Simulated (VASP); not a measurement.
A run of VASP 6.6.1 is set up as follows.

The input INCAR:

```
PREC = Accurate ; ENCUT = 520
EDIFF = 1E-6 ; ISMEAR = 0
SIGMA = 0.15 ; LREAL = False
LASPH = True ; NELM = 80
ALGO = Fast ; ISIF = 2
LWAVE = False ; LCHARG = True
GGA = PS ; LELF = True
LVHAR = True ; NBANDS = 12
```

The input KPOINTS:

```
regular mesh
0
Gamma
  20 20 20
```

File POSCAR:

```
Ta
1.0
   -1.6925620000      1.6925620000      1.6512800000
    1.6925620000     -1.6925620000      1.6512800000
    1.6099980000      1.6099980000     -1.6512800000
Ta
1
Direct
    0.0000000000      0.0000000000      0.0000000000
```

Potentials or basis: VASP PAW PBE potentials, release 64 (Ta_pv).

The run is started by

```bash
$ cat potpaw_PBE.64/Ta_pv/POTCAR > POTCAR
$ mpirun -np 1 vasp_std > vasp.out
```

Task: Predict the pressure.

Result: -3.4 GPa.

Task: What does it give for the band gap on the k mesh?

Result: Zero (an odd number of electrons rules out a gap without spin polarisation).

Stress tensor (GPa, compression positive):
```
-3.49  3.63  0.00
 3.63 -3.49  0.00
 0.00  0.00 -3.14
```

Caveat: the cell differs from its parent crystal (strain -0.0500 x Voigt [0, 0, 0, 0, 0, 1]); the cell stands under tension; the PAW data sets were made with another functional, which shifts forces and pressure a little; spin-orbit coupling is left out, which moves the levels of the heavy elements.

The PBEsol single point behind this took 73 s of wall time on one MPI rank of Intel Xeon 6975P-C (Granite Rapids). The host was shared with other jobs, which can slow a run.
